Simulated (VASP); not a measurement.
# MoRu3W (Pm-3m) in VASP: further runs

The runs below take MoRu3W through single point, with PBE.

All numbers are computed with VASP 6.6.1; they aren't measurements. Logs are shortened: lines on timing, memory, paths and dates and some standing lists are left out, and cuts for length are marked.

### Step 1. The cell of the first run

Symmetry: Pm-3m, No. 221, cubic system. The conventional cell has a = 4.534 Å, b = 4.534 Å, c = 4.534 Å, α = 90.00°, β = 90.00°, γ = 90.00°. Mo (site symmetry m-3m) has 6 Ru at 2.27 Å within 3.0 Å. Within 3.0 Å of Ru (site symmetry 4/mmm) lie 2 Mo at 2.27 Å. W (site symmetry m-3m) has 12 Ru at 3.21 Å and 8 Mo at 3.93 Å within 4.2 Å.

The cell was generated, and may not be a known phase.

### Step 2. Single point, PBE

INCAR reads:

```
SYSTEM = MoRu3W
PREC = Accurate
ENCUT = 500
EDIFF = 1E-6
ISMEAR = 0
SIGMA = 0.1
LREAL = .False.
LASPH = .True.
NELM = 120
ALGO = Normal
ISIF = 2
LWAVE = .False.
LCHARG = .True.
GGA = PE
LELF = .True.
LVHAR = .True.
NBANDS = 43
GGA_COMPAT = .False.
```

KPOINTS reads:

```
Automatic mesh
0
Gamma
  4 4 4
  0 0 0
```

POSCAR reads:

```
MoRu3W
1.0
    4.5336659629      0.0000000000      0.0000000000
    0.0000000000      4.5336659629      0.0000000000
    0.0000000000      0.0000000000      4.5336659629
Mo Ru W
1 3 1
Direct
    0.0000000000      0.0000000000      0.0000000000
    0.0000000000      0.5000000000      0.0000000000
    0.0000000000      0.0000000000      0.5000000000
    0.5000000000      0.0000000000      0.0000000000
    0.5000000000      0.5000000000      0.5000000000
```

Potentials or basis: VASP PAW PBE potentials, release 64 (Mo_sv, Ru_pv, W_sv).

Started as:

```console
cat potpaw_PBE.64/Mo_sv/POTCAR potpaw_PBE.64/Ru_pv/POTCAR potpaw_PBE.64/W_sv/POTCAR > POTCAR
mpirun -np 1 vasp_std > vasp.out
```

OUTCAR:

```text
SYSTEM = MoRu3W
   PREC = Accurate
   ENCUT = 500
   EDIFF = 1E-6
   ISMEAR = 0
   LREAL = .False.
   LASPH = .True.
   NELM = 120
   ISIF = 2
   GGA = PE

 ion  position               nearest neighbor table
   1  0.000  0.000  0.000-   2 2.27   3 2.27   4 2.27   3 2.27   2 2.27   4 2.27
   2  0.000  0.500  0.000-   1 2.27   1 2.27   4 3.21   5 3.21   3 3.21   5 3.21   3 3.21   3 3.21
                             4 3.21   3 3.21   4 3.21   5 3.21   5 3.21   4 3.21
   3  0.000  0.000  0.500-   1 2.27   1 2.27   4 3.21   5 3.21   2 3.21   2 3.21   4 3.21   2 3.21
                             5 3.21   2 3.21   4 3.21   5 3.21   4 3.21   5 3.21
   4  0.500  0.000  0.000-   1 2.27   1 2.27   3 3.21   5 3.21   3 3.21   5 3.21   2 3.21   5 3.21
                             5 3.21   2 3.21   2 3.21   3 3.21   3 3.21   2 3.21
   5  0.500  0.500  0.500-   2 3.21   3 3.21   4 3.21   2 3.21   4 3.21   3 3.21   4 3.21   4 3.21
                             2 3.21   3 3.21   2 3.21   3 3.21

  LATTYP: Found a simple cubic cell.
 ALAT       =     4.5336659629

  Lattice vectors:

 A1 = (   4.5336659629,   0.0000000000,   0.0000000000)
 A2 = (   0.0000000000,   4.5336659629,   0.0000000000)
 A3 = (   0.0000000000,   0.0000000000,   4.5336659629)

Analysis of symmetry for initial positions (statically):
=====================================================================
 Subroutine PRICEL returns:
 Original cell was already a primitive cell.

 Routine SETGRP: Setting up the symmetry group for a
 simple cubic supercell.

 Subroutine GETGRP returns: Found 48 space group operations
 (whereof 48 operations were pure point group operations)
 out of a pool of 48 trial point group operations.

The static configuration has the point symmetry O_h .

Analysis of symmetry for dynamics (positions and initial velocities):
=====================================================================
 Subroutine PRICEL returns:
 Original cell was already a primitive cell.

 Routine SETGRP: Setting up the symmetry group for a
 simple cubic supercell.

 Subroutine GETGRP returns: Found 48 space group operations
 (whereof 48 operations were pure point group operations)
 out of a pool of 48 trial point group operations.

The dynamic configuration has the point symmetry O_h .

 Subroutine INISYM returns: Found 48 space group operations
 (whereof 48 operations are pure point group operations),
 and found     1 'primitive' translations

----------------------------------------------------------------------------------------

                                     Primitive cell

  volume of cell :      93.1855

  direct lattice vectors                    reciprocal lattice vectors
     4.533665963  0.000000000  0.000000000     0.220572051  0.000000000  0.000000000
     0.000000000  4.533665963  0.000000000     0.000000000  0.220572051  0.000000000
     0.000000000  0.000000000  4.533665963     0.000000000  0.000000000  0.220572051

  length of vectors
     4.533665963  4.533665963  4.533665963     0.220572051  0.220572051  0.220572051

  position of ions in fractional coordinates (direct lattice)
     0.000000000  0.000000000  0.000000000
     0.000000000  0.500000000  0.000000000
     0.000000000  0.000000000  0.500000000
     0.500000000  0.000000000  0.000000000
     0.500000000  0.500000000  0.500000000

  ion indices of the primitive-cell ions
   primitive index   ion index
                 1           1
                 2           2
                 3           3
                 4           4
                 5           5

----------------------------------------------------------------------------------------

 KPOINTS: Automatic mesh

Automatic generation of k-mesh.
 Grid dimensions read from file:
 generate k-points for:    4    4    4

 Generating k-lattice:

  Cartesian coordinates                     Fractional coordinates (reciprocal lattice)
     0.055143013  0.000000000  0.000000000     0.250000000  0.000000000  0.000000000
     0.000000000  0.055143013  0.000000000     0.000000000  0.250000000  0.000000000
     0.000000000  0.000000000  0.055143013     0.000000000  0.000000000  0.250000000

  Length of vectors
     0.055143013  0.055143013  0.055143013

  Shift w.r.t. Gamma in fractional coordinates (k-lattice)
     0.000000000  0.000000000  0.000000000

 Subroutine IBZKPT returns following result:
 ===========================================

 Found     10 irreducible k-points:

 Following reciprocal coordinates:
            Coordinates               Weight
  0.000000  0.000000  0.000000      1.000000
  0.250000  0.000000  0.000000      6.000000
  0.500000  0.000000  0.000000      3.000000
  0.250000  0.250000  0.000000     12.000000
  0.500000  0.250000  0.000000     12.000000
  0.500000  0.500000  0.000000      3.000000
  0.250000  0.250000  0.250000      8.000000
  0.500000  0.250000  0.250000     12.000000
  0.500000  0.500000  0.250000      6.000000
  0.500000  0.500000  0.500000      1.000000
   k-points           NKPTS =     10   k-points in BZ     NKDIM =     10   number of bands    NBANDS=     43
   number of dos      NEDOS =    301   number of ions     NIONS =      5
   total plane-waves  NPLWV =  46656
   dimension x,y,z NGX =    36 NGY =   36 NGZ =   36
   dimension x,y,z NGXF=    72 NGYF=   72 NGZF=   72
   ions per type =               1   3   1
   NGX,Y,Z   is equivalent  to a cutoff of  13.20, 13.20, 13.20 a.u.
   NGXF,Y,Z  is equivalent  to a cutoff of  26.40, 26.40, 26.40 a.u.
 SYSTEM =  MoRu3W
   PREC   = accura    normal or accurate (medium, high low for compatibility)
   ISTART =      0    job   : 0-new  1-cont  2-samecut
   ICHARG =      2    charge: 1-file 2-atom 10-const
   ISPIN  =      1    spin polarized calculation?
   LNONCOLLINEAR =      F non collinear calculations
   LSORBIT =      F    spin-orbit coupling
   LASPH  =      T    aspherical Exc in radial PAW
   ENCUT  =  500.0 eV  36.75 Ry    6.06 a.u.   8.27  8.27  8.27*2*pi/ulx,y,z
   NELM   =    120;   NELMIN=  2; NELMDL= -5     # of ELM steps
   EDIFF  = 0.1E-05   stopping-criterion for ELM
   LREAL  =      F    real-space projection
   EDIFFG = 0.1E-04   stopping-criterion for IOM
   NSW    =      0    number of steps for IOM
   IBRION =     -1    ionic relax: 0-MD 1-quasi-New 2-CG
   NFREE  =      0    steps in history (QN), initial steepest desc. (CG)
   ISIF   =      2    stress and relaxation
   ISYM   =      2    0-nonsym 1-usesym 2-fastsym
   POTIM  = 0.5000    time-step for ionic-motion
   TEBEG  =    0.0;   TEEND  =   0.0 temperature during run
   PSTRESS=    0.0 pullay stress
   NELECT =      70.0000    total number of electrons
   NUPDOWN=      -1.0000    fix difference up-down
   EMIN   =  10.00;   EMAX   =-10.00  energy-range for DOS
   EFERMI =   0.00;   METHOD = LEGACY
   ISMEAR =     0;   SIGMA  =   0.10  broadening in eV -4-tet -1-fermi 0-gaus
   EFERMI_NEDOS =   21; number of points for ismear=-14 and -15
   IALGO  =     38    algorithm
   IMIX   =      4    mixing-type and parameters
     AMIX     =   0.40;   BMIX     =  1.00
     AMIX_MAG =   1.60;   BMIX_MAG =  1.00
  volume/ion in A,a.u.               =      18.64       125.77
  Fermi-wavevector in a.u.,A,eV,Ry     =   1.488189  2.812269 30.132898  2.214706
  Thomas-Fermi vector in A             =   2.601255
   LORBIT       =      0    0 simple, 1 ext, 2 COOP (PROOUT), +10 PAW based schemes
   GGA     = PE    functional components
   LHFCALC =     F    Hartree Fock is set to
   AEXX    =    0.0000 exact exchange contribution
   IVDW    =     0    specifies the selected vdW correction
   LEPSILON=     F    determine dielectric tensor
   LRPA    =     F    only Hartree local field effects (RPA)
 non-spin polarized calculation
 Gauss-broadening in eV      SIGMA  =   0.10
  energy-cutoff  :      500.00
  volume of cell :       93.19
 maximum number of plane-waves:      2392
 NGX is ok and might be reduce to    36

 number of electron      70.0000001 magnetization

 Free energy of the ion-electron system (eV)
  ---------------------------------------------------
  ext. energy  EPLUGINS =         0.00000000
  ---------------------------------------------------
  free energy    TOTEN  =       -41.69263910 eV

  energy without entropy =      -41.61755181  energy(sigma->0) =      -41.65509546

 E-fermi :   8.8149     XC(G=0): -12.1597

 val. band max:        8.7819882914   @ k =   0.5000   0.5000   0.5000
 cond. band min:       8.8221298296   @ k =   0.5000   0.2500   0.2500
 fundamental gap:      0.0401415383
 Fermi energy:         8.8149485905

 k-point     1 :       0.0000    0.0000    0.0000
  band No.  band energies     occupation
      1     -66.1786      2.00000
      2     -52.6396      2.00000
      3     -34.4374      2.00000
      4     -34.4374      2.00000
      5     -34.4374      2.00000
      6     -33.6049      2.00000
[... 35 lines left out ...]
     42      12.6152      0.00000
     43      12.6160      0.00000

 k-point     2 :       0.2500    0.0000    0.0000
  band No.  band energies     occupation
      1     -66.1785      2.00000
      2     -52.6469      2.00000
      3     -34.4343      2.00000
      4     -34.4343      2.00000
      5     -34.3033      2.00000
      6     -33.6105      2.00000
[... 35 lines left out ...]
     42      12.0203      0.00000
     43      12.0736      0.00000

 k-point     3 :       0.5000    0.0000    0.0000
  band No.  band energies     occupation
      1     -66.1785      2.00000
      2     -52.6542      2.00000
      3     -34.4313      2.00000
      4     -34.4313      2.00000
      5     -34.1595      2.00000
      6     -33.6196      2.00000
[... 275 lines left out ...]
      6     -33.6544      2.00000
[... 35 lines left out ...]
     42       9.6154      0.00000
     43      10.8429      0.00000

 k-point    10 :       0.5000    0.5000    0.5000
  band No.  band energies     occupation
      1     -66.1785      2.00000
      2     -52.6832      2.00000
      3     -34.1628      2.00000
      4     -34.1628      2.00000
      5     -34.1525      2.00000
      6     -33.6553      2.00000
[... 35 lines left out ...]
     42      10.0531      0.00000
     43      10.8135      0.00000

------------------------ aborting loop because EDIFF is reached ----------------------------------------

  FORCE on cell =-STRESS in cart. coord.  units (eV):
  Direction    XX          YY          ZZ          XY          YZ          ZX
  --------------------------------------------------------------------------------------
  -------------------------------------------------------------------------------------
  Total        0.4228308      0.4228308      0.4228308      0.0000000      0.0000000     -0.0000000
  in kB        7.2699029      7.2699029      7.2699029      0.0000000      0.0000000     -0.0000000
  external PRESSURE =       7.2699029 kB  Pullay stress =       0.0000000 kB

 VOLUME and BASIS-vectors are now :
 -----------------------------------------------------------------------------
  energy-cutoff  :      500.00
  volume of cell :       93.19
      direct lattice vectors                 reciprocal lattice vectors
     4.533665963  0.000000000  0.000000000     0.220572051  0.000000000  0.000000000
     0.000000000  4.533665963  0.000000000     0.000000000  0.220572051  0.000000000
     0.000000000  0.000000000  4.533665963     0.000000000  0.000000000  0.220572051

 POSITION                                       TOTAL-FORCE (eV/Angst)
 -----------------------------------------------------------------------------------
      0.00000      0.00000      0.00000         0.000000      0.000000      0.000000
      0.00000      2.26683      0.00000         0.000000      0.000000      0.000000
      0.00000      0.00000      2.26683         0.000000      0.000000      0.000000
      2.26683      0.00000      0.00000         0.000000      0.000000      0.000000
      2.26683      2.26683      2.26683         0.000000      0.000000      0.000000
 -----------------------------------------------------------------------------------
    total drift:                                0.000000      0.000000     -0.000000

  FREE ENERGIE OF THE ION-ELECTRON SYSTEM (eV)
  ---------------------------------------------------
  free  energy   TOTEN  =       -41.6926391016 eV

  energy  without entropy=      -41.6175518090  energy(sigma->0) =      -41.65509546
```

It took 53 s on 1 thread of Intel Xeon 8481C, shared host; peak memory 0.22 GiB.

What came out:

```yaml
Free_energy: -41.6926 eV
Pressure: 0.7 GPa
Band_gap_on_the_k_mesh: zero (bands 35 and 36 overlap by 0.88 eV)
```

Caveat: spin-orbit coupling is left out, which moves the levels of the heavy elements.

### Step 3. Single point, PBE, collinear spin, ferromagnetic start

INCAR reads:

```
SYSTEM = MoRu3W
ALGO = Normal
EDIFF = 1E-6
ENCUT = 500
GGA = PE
GGA_COMPAT = .FALSE.
ISIF = 2
ISMEAR = 0
ISPIN = 2
LASPH = .TRUE.
LCHARG = .TRUE.
LELF = .TRUE.
LMAXMIX = 4
LORBIT = 11
LREAL = .FALSE.
LVHAR = .TRUE.
LWAVE = .FALSE.
MAGMOM = 1 1 1 1 0
NBANDS = 47
NELM = 200
PREC = Accurate
SIGMA = 0.1
```

KPOINTS reads:

```
k-points
0
G
  4 4 4
  0 0 0
```

POSCAR is that of step 2.

Potentials or basis: VASP PAW PBE potentials, release 64 (Mo_sv, Ru_pv, W_sv).

Started as:

```console
cat potpaw_PBE.64/Mo_sv/POTCAR potpaw_PBE.64/Ru_pv/POTCAR potpaw_PBE.64/W_sv/POTCAR > POTCAR
mpirun -np 1 vasp_std > vasp.out
```

Run time: 2.9 min. Hardware: 1 thread of Intel Xeon 8481C, shared host; peak memory 0.28 GiB.

Results (log left out):

| Property | Result |
| --- | --- |
| Free energy | -41.6935 eV |
| Pressure | 0.8 GPa |
| Net moment | -0.41 μB per cell |
| Site moments | Mo +0.01; Ru -0.16; W +0.04 μB |
| Valence electrons inside the program's atomic spheres | Mo 13.25; Ru 12.70; W 11.42 |

Levels at points of the mesh, in eV from the Fermi level:
Spin up:
| k point | band 31 | band 32 | band 33 | band 34 | band 35 | band 36 | band 37 | band 38 |
| --- | --- | --- | --- | --- | --- | --- | --- | --- |
| (0.00, 0.00, 0.00) | -0.03 | -0.03 | 0.39 | 0.70 | 0.70 | 1.48 | 1.48 | 1.48 |
| (0.50, 0.00, 0.00) | -1.22 | -1.22 | -0.58 | -0.34 | -0.34 | -0.03 | 0.03 | 0.67 |
| (0.50, 0.50, 0.00) | -1.40 | -1.32 | -1.32 | -0.55 | -0.37 | -0.21 | -0.21 | -0.05 |
| (0.50, 0.50, 0.50) | -1.37 | -1.37 | -0.79 | -0.79 | 0.04 | 0.04 | 0.04 | 0.32 |
Spin down:
```tsv
k point	band 32	band 33	band 34	band 35	band 36	band 37	band 38	band 39
(0.00, 0.00, 0.00)	-0.16	0.19	0.65	0.65	1.48	1.48	1.48	1.56
(0.50, 0.00, 0.00)	-1.29	-0.75	-0.36	-0.36	-0.16	0.10	0.63	1.02
(0.50, 0.50, 0.00)	-1.41	-1.41	-0.63	-0.34	-0.20	-0.20	-0.13	0.18
(0.50, 0.50, 0.50)	-1.39	-0.80	-0.80	-0.13	-0.13	-0.13	0.32	0.40
```

Caveat: a moment this small can come from the mesh or the smearing; spin-orbit coupling is left out, which moves the levels of the heavy elements.

The gap in the log of VASP goes by the Fermi energy; the results here count the filled bands.